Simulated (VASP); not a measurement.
Write the native input for VASP 6.6.1 that does the following.

```yaml
Task: single point
Functional: PBE
Potentials_or_basis: VASP PAW PBE potentials, release 64 (Si, Sb, Se)
Cutoff: 500 eV
k_mesh: 4 × 4 × 2
Occupations: gaussian, width 0.2 eV
Spin: no spin polarisation
Dipole_correction: no
Further_INCAR_settings: ALGO = Normal; EDIFF = 1e-06; NBANDS = 24
```

The structure of SiSbSe lies in POSCAR:

```
SiSbSe
1.0
    4.2719850510      0.0000000000      0.0000000000
    0.0000000000      4.2719850510      0.0000000000
    0.0000000000      0.0000000000      7.8568739127
Si Sb Se
2 2 2
Direct
    0.0000000000      0.0000000000      0.5000000000
    0.5000000000      0.5000000000      0.5000000000
    0.5000000000      0.0000000000      0.7437118215
    0.0000000000      0.5000000000      0.2562881785
    0.5000000000      0.0000000000      0.2082351055
    0.0000000000      0.5000000000      0.7917648945
```

The cell was generated, and may not be a known phase.

The input as run:

INCAR

```
  PREC = Accurate
  ENCUT = 500
  EDIFF = 1E-6
  ISMEAR = 0
  SIGMA = 0.2
  LREAL = F
  LASPH = T
  NELM = 120
  ALGO = Normal
  ISIF = 2
  LWAVE = F
  LCHARG = F
  GGA = PE
  NBANDS = 24
  GGA_COMPAT = F
```

KPOINTS

```
Automatic mesh
0
Gamma
  4 4 2
```

Potentials or basis: VASP PAW PBE potentials, release 64 (Si, Sb, Se).

Launch:

```bash
$ cat potpaw_PBE.64/Si/POTCAR potpaw_PBE.64/Sb/POTCAR potpaw_PBE.64/Se/POTCAR > POTCAR
$ mpirun -np 1 vasp_std > vasp.out
```

It gave:

```json
{
  "Pressure": "0.4 GPa",
  "Largest force": "0.048 eV/Å",
  "Band gap on the k mesh": "zero (bands 15 and 16 overlap by 2.41 eV)"
}
```

Caveat: the k points lie up to 0.40 Å⁻¹ apart, too coarse for converged energies and pressures of a metal; spin-orbit coupling is left out, which moves the levels of the heavy elements; this functional lacks dispersion, which binds layers or chains, so the pressure and a relaxed spacing across them are unreliable.

Run time: 38 s on 1 thread of Intel Xeon 8481C, on a shared host, peak memory 0.26 GiB.
